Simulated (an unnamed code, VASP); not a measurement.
Two plane-wave programs on NaHF2

```
Na H F
1.0
     1.64202    0.94802    4.63887
    -1.64202    0.94802    4.63887
     0.00000   -1.89604    4.63887
Na H F
1 1 2
Direct
  0.00000 0.00000 0.00000
  0.50000 0.50000 0.50000
  0.41000 0.41000 0.41000
  0.59000 0.59000 0.59000
```

Change from the starting cell: strain -0.050 along x and y, +0.000 along z, atoms carried along.

Alike in both runs: task single point; functional r2SCAN; k mesh 12 × 12 × 12; occupations gaussian, width 0.05 eV; no spin polarisation.

|  | VASP | unnamed code |
| --- | --- | --- |
| version | VASP 6.6.1 | unnamed code |
| potentials or method | VASP PAW PBE potentials, release 64 (Na_pv, H, F) | scalar-relativistic, plane waves, PAW |
| plane-wave cutoff (eV) | 520 | 500 |
| valence electrons in the cell | 22 | 24 |

```csv
,VASP,unnamed code,unnamed code less VASP
gap on the k mesh at the Fermi level (eV),7.64,7.65,+0.010
least direct gap on the mesh (eV),7.91,7.90,-0.003
pressure (GPa),-1.9,-1.5,+0.38
"traceless stress, the component that is largest in VASP (GPa)",-14.40,-14.90,-0.495
rms of the force components (eV/Å),1.120,1.147,+0.0266
```

VASP's potentials were made for PBE, not for r2SCAN. Atom by atom the forces differ by 0.027 eV/Å (rms over components). VASP's potentials hold 22 valence electrons a cell and the unnamed code's 24, so a difference there can come from the potentials and not from the codes.

Time and hardware:

|  | VASP | unnamed code |
| --- | --- | --- |
| wall time | not given | 16 s |
| run on | 1 core | 1 thread |
| processor | AMD EPYC 9R45 (Zen 5) | Arm Neoverse V1 |
| launch command | `mpirun -np 1 vasp_std > vasp.out` | `dft run input.yaml --threads 1 --pin off --max-ram 2560MiB --backend cpu --events-out ev --progress --plain --runs-dir out` |

Each run was timed once on a shared host, so it is rough. A run may also have computed things that aren't shown. The unnamed code was a development build.
